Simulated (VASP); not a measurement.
# Li3SeF (Pm-3m) in VASP: settings compared, part 2 of 2

VASP 6.6.1. Earlier steps stand in the parts before.

## 3. Single point, PBE

File INCAR:

```
SYSTEM = Li3SeF
PREC     = Accurate       ! precision mode
ENCUT    = 750            ! plane-wave cutoff, eV
EDIFF    = 1E-6           ! SCF threshold, eV
ISMEAR   = 0              ! smearing method
SIGMA    = 0.02           ! smearing width, eV
LREAL    = .False.        ! projectors in reciprocal space
LASPH    = .True.         ! aspherical terms in the spheres
NELM     = 120            ! most SCF steps
ALGO     = Normal         ! electronic algorithm
ISIF     = 2              ! what is computed and relaxed
LWAVE    = .False.        ! write WAVECAR
LCHARG   = .False.        ! write CHGCAR
GGA      = PE             ! functional
NBANDS   = 19             ! bands
GGA_COMPAT= .False.
```

File KPOINTS:

```
Automatic mesh
0
Gamma
  6 6 6
  0 0 0
```

File POSCAR:

```
Li3SeF
1.0
    3.9962772326      0.0000000000      0.0000000000
    0.0000000000      3.9962772326      0.0000000000
    0.0000000000      0.0000000000      3.9962772326
Li Se F
3 1 1
Direct
    0.5000000000      0.0000000000      0.5000000000
    0.5000000000      0.5000000000      0.0000000000
    0.0000000000      0.5000000000      0.5000000000
    0.0000000000      0.0000000000      0.0000000000
    0.5000000000      0.5000000000      0.5000000000
```

Potentials or basis: VASP PAW PBE potentials, release 64 (Li_sv, Se, F).

On the command line:

```console
> cat potpaw_PBE.64/Li_sv/POTCAR potpaw_PBE.64/Se/POTCAR potpaw_PBE.64/F/POTCAR > POTCAR
> mpirun -np 1 vasp_std > vasp.out
```

OUTCAR:

```text
SYSTEM = Li3SeF
   PREC = Accurate
   ENCUT = 750
   EDIFF = 1E-6
   ISMEAR = 0
   LREAL = .False.
   LASPH = .True.
   NELM = 120
   ISIF = 2
   GGA = PE

 ion  position               nearest neighbor table
   1  0.500  0.000  0.500-   5 2.00   5 2.00
   2  0.500  0.500  0.000-   5 2.00   5 2.00
   3  0.000  0.500  0.500-   5 2.00   5 2.00
   4  0.000  0.000  0.000-
   5  0.500  0.500  0.500-   1 2.00   2 2.00   3 2.00   2 2.00   1 2.00   3 2.00

  LATTYP: Found a simple cubic cell.
 ALAT       =     3.9962772326

  Lattice vectors:

 A1 = (   3.9962772326,   0.0000000000,   0.0000000000)
 A2 = (   0.0000000000,   3.9962772326,   0.0000000000)
 A3 = (   0.0000000000,   0.0000000000,   3.9962772326)

Analysis of symmetry for initial positions (statically):
=====================================================================
 Subroutine PRICEL returns:
 Original cell was already a primitive cell.

 Routine SETGRP: Setting up the symmetry group for a
 simple cubic supercell.

 Subroutine GETGRP returns: Found 48 space group operations
 (whereof 48 operations were pure point group operations)
 out of a pool of 48 trial point group operations.

The static configuration has the point symmetry O_h .

Analysis of symmetry for dynamics (positions and initial velocities):
=====================================================================
 Subroutine PRICEL returns:
 Original cell was already a primitive cell.

 Routine SETGRP: Setting up the symmetry group for a
 simple cubic supercell.

 Subroutine GETGRP returns: Found 48 space group operations
 (whereof 48 operations were pure point group operations)
 out of a pool of 48 trial point group operations.

The dynamic configuration has the point symmetry O_h .

 Subroutine INISYM returns: Found 48 space group operations
 (whereof 48 operations are pure point group operations),
 and found     1 'primitive' translations

----------------------------------------------------------------------------------------

                                     Primitive cell

  volume of cell :      63.8215

  direct lattice vectors                    reciprocal lattice vectors
     3.996277233  0.000000000  0.000000000     0.250232890  0.000000000  0.000000000
     0.000000000  3.996277233  0.000000000     0.000000000  0.250232890  0.000000000
     0.000000000  0.000000000  3.996277233     0.000000000  0.000000000  0.250232890

  length of vectors
     3.996277233  3.996277233  3.996277233     0.250232890  0.250232890  0.250232890

  position of ions in fractional coordinates (direct lattice)
     0.500000000  0.000000000  0.500000000
     0.500000000  0.500000000  0.000000000
     0.000000000  0.500000000  0.500000000
     0.000000000  0.000000000  0.000000000
     0.500000000  0.500000000  0.500000000

  ion indices of the primitive-cell ions
   primitive index   ion index
                 1           1
                 2           2
                 3           3
                 4           4
                 5           5

----------------------------------------------------------------------------------------

 KPOINTS: Automatic mesh

Automatic generation of k-mesh.
 Grid dimensions read from file:
 generate k-points for:    6    6    6

 Generating k-lattice:

  Cartesian coordinates                     Fractional coordinates (reciprocal lattice)
     0.041705482  0.000000000  0.000000000     0.166666667  0.000000000  0.000000000
     0.000000000  0.041705482  0.000000000     0.000000000  0.166666667  0.000000000
     0.000000000  0.000000000  0.041705482     0.000000000  0.000000000  0.166666667

  Length of vectors
     0.041705482  0.041705482  0.041705482

  Shift w.r.t. Gamma in fractional coordinates (k-lattice)
     0.000000000  0.000000000  0.000000000

 Subroutine IBZKPT returns following result:
 ===========================================

 Found     20 irreducible k-points:

 Following reciprocal coordinates:
            Coordinates               Weight
  0.000000  0.000000  0.000000      1.000000
  0.166667  0.000000  0.000000      6.000000
  0.333333  0.000000  0.000000      6.000000
  0.500000  0.000000  0.000000      3.000000
  0.166667  0.166667  0.000000     12.000000
  0.333333  0.166667  0.000000     24.000000
[... 12 lines left out ...]
  0.500000  0.500000  0.333333      6.000000
  0.500000  0.500000  0.500000      1.000000
   k-points           NKPTS =     20   k-points in BZ     NKDIM =     20   number of bands    NBANDS=     19
   number of dos      NEDOS =    301   number of ions     NIONS =      5
   total plane-waves  NPLWV =  46656
   dimension x,y,z NGX =    36 NGY =   36 NGZ =   36
   dimension x,y,z NGXF=    72 NGYF=   72 NGZF=   72
   ions per type =               3   1   1
   NGX,Y,Z   is equivalent  to a cutoff of  14.98, 14.98, 14.98 a.u.
   NGXF,Y,Z  is equivalent  to a cutoff of  29.95, 29.95, 29.95 a.u.
 SYSTEM =  Li3SeF
   PREC   = accura    normal or accurate (medium, high low for compatibility)
   ISTART =      0    job   : 0-new  1-cont  2-samecut
   ICHARG =      2    charge: 1-file 2-atom 10-const
   ISPIN  =      1    spin polarized calculation?
   LNONCOLLINEAR =      F non collinear calculations
   LSORBIT =      F    spin-orbit coupling
   LASPH  =      T    aspherical Exc in radial PAW
   ENCUT  =  750.0 eV  55.12 Ry    7.42 a.u.   8.92  8.92  8.92*2*pi/ulx,y,z
   NELM   =    120;   NELMIN=  2; NELMDL= -5     # of ELM steps
   EDIFF  = 0.1E-05   stopping-criterion for ELM
   LREAL  =      F    real-space projection
   EDIFFG = 0.1E-04   stopping-criterion for IOM
   NSW    =      0    number of steps for IOM
   IBRION =     -1    ionic relax: 0-MD 1-quasi-New 2-CG
   NFREE  =      0    steps in history (QN), initial steepest desc. (CG)
   ISIF   =      2    stress and relaxation
   ISYM   =      2    0-nonsym 1-usesym 2-fastsym
   POTIM  = 0.5000    time-step for ionic-motion
   TEBEG  =    0.0;   TEEND  =   0.0 temperature during run
   PSTRESS=    0.0 pullay stress
   NELECT =      22.0000    total number of electrons
   NUPDOWN=      -1.0000    fix difference up-down
   EMIN   =  10.00;   EMAX   =-10.00  energy-range for DOS
   EFERMI =   0.00;   METHOD = LEGACY
   ISMEAR =     0;   SIGMA  =   0.02  broadening in eV -4-tet -1-fermi 0-gaus
   EFERMI_NEDOS =   21; number of points for ismear=-14 and -15
   IALGO  =     38    algorithm
   IMIX   =      4    mixing-type and parameters
     AMIX     =   0.40;   BMIX     =  1.00
     AMIX_MAG =   1.60;   BMIX_MAG =  1.00
  volume/ion in A,a.u.               =      12.76        86.14
  Fermi-wavevector in a.u.,A,eV,Ry     =   1.147872  2.169163 17.927173  1.317610
  Thomas-Fermi vector in A             =   2.284550
   LORBIT       =      0    0 simple, 1 ext, 2 COOP (PROOUT), +10 PAW based schemes
   GGA     = PE    functional components
   LHFCALC =     F    Hartree Fock is set to
   AEXX    =    0.0000 exact exchange contribution
   IVDW    =     0    specifies the selected vdW correction
   LEPSILON=     F    determine dielectric tensor
   LRPA    =     F    only Hartree local field effects (RPA)
 non-spin polarized calculation
 Gauss-broadening in eV      SIGMA  =   0.02
  energy-cutoff  :      750.00
  volume of cell :       63.82
 maximum number of plane-waves:      3016
 NGX is ok and might be reduce to    36

 number of electron      21.9999981 magnetization

 Free energy of the ion-electron system (eV)
  ---------------------------------------------------
  ext. energy  EPLUGINS =         0.00000000
  ---------------------------------------------------
  free energy    TOTEN  =       -20.49896057 eV

  energy without entropy =      -20.49896057  energy(sigma->0) =      -20.49896057

 E-fermi :   2.7201     XC(G=0):  -9.2160

 val. band max:        2.6216493820   @ k =   0.5000   0.5000   0.0000
 cond. band min:       6.3679045465   @ k =   0.0000   0.0000   0.0000
 fundamental gap:      3.7462551644
 Fermi energy:         2.7200547304

 k-point     1 :       0.0000    0.0000    0.0000
  band No.  band energies     occupation
      1     -42.8543      2.00000
      2     -42.8028      2.00000
      3     -42.8028      2.00000
      4     -21.4953      2.00000
      5      -8.9952      2.00000
      6      -3.5220      2.00000
[... 417 lines left out ...]
      6      -3.1923      2.00000
[... 11 lines left out ...]
     18      12.5142      0.00000
     19      17.5224      0.00000

------------------------ aborting loop because EDIFF is reached ----------------------------------------

  FORCE on cell =-STRESS in cart. coord.  units (eV):
  Direction    XX          YY          ZZ          XY          YZ          ZX
  --------------------------------------------------------------------------------------
  -------------------------------------------------------------------------------------
  Total       -0.0985990     -0.0985990     -0.0985990     -0.0000000      0.0000000      0.0000000
  in kB       -2.4752336     -2.4752336     -2.4752336     -0.0000000      0.0000000      0.0000000
  external PRESSURE =      -2.4752336 kB  Pullay stress =       0.0000000 kB

 VOLUME and BASIS-vectors are now :
 -----------------------------------------------------------------------------
  energy-cutoff  :      750.00
  volume of cell :       63.82
      direct lattice vectors                 reciprocal lattice vectors
     3.996277233  0.000000000  0.000000000     0.250232890  0.000000000  0.000000000
     0.000000000  3.996277233  0.000000000     0.000000000  0.250232890  0.000000000
     0.000000000  0.000000000  3.996277233     0.000000000  0.000000000  0.250232890

 POSITION                                       TOTAL-FORCE (eV/Angst)
 -----------------------------------------------------------------------------------
      1.99814      0.00000      1.99814         0.000000      0.000000      0.000000
      1.99814      1.99814      0.00000         0.000000      0.000000      0.000000
      0.00000      1.99814      1.99814         0.000000      0.000000      0.000000
      0.00000      0.00000      0.00000         0.000000      0.000000      0.000000
      1.99814      1.99814      1.99814         0.000000      0.000000      0.000000
 -----------------------------------------------------------------------------------
    total drift:                                0.000000      0.000000      0.000000

  FREE ENERGIE OF THE ION-ELECTRON SYSTEM (eV)
  ---------------------------------------------------
  free  energy   TOTEN  =       -20.4989605720 eV

  energy  without entropy=      -20.4989605720  energy(sigma->0) =      -20.49896057
```

Run time: 35 s. Hardware: 1 thread of AMD EPYC (Zen 3), shared host; peak memory 0.19 GiB.

What came out:

```yaml
Free_energy: -20.4990 eV
Pressure: -0.2 GPa
Band_gap_on_the_k_mesh: 3.75 eV (least direct gap 4.05 eV)
```

Levels at points of the mesh, in eV from the valence-band top:
```tsv
k point	band 8	band 9	band 10	band 11	band 12	band 13	band 14	band 15
(0.00, 0.00, 0.00)	-6.14	-0.66	-0.66	-0.66	3.75	5.59	5.59	9.95
(0.50, 0.00, 0.00)	-5.74	-2.87	-0.51	-0.51	4.90	5.12	6.62	6.62
(0.50, 0.50, 0.00)	-5.96	-2.18	-2.18	0.00	4.05	4.07	6.40	6.40
(0.50, 0.50, 0.50)	-5.81	-2.70	-2.70	-2.70	6.17	6.17	6.17	6.70
```

A k mesh can miss the band edges.
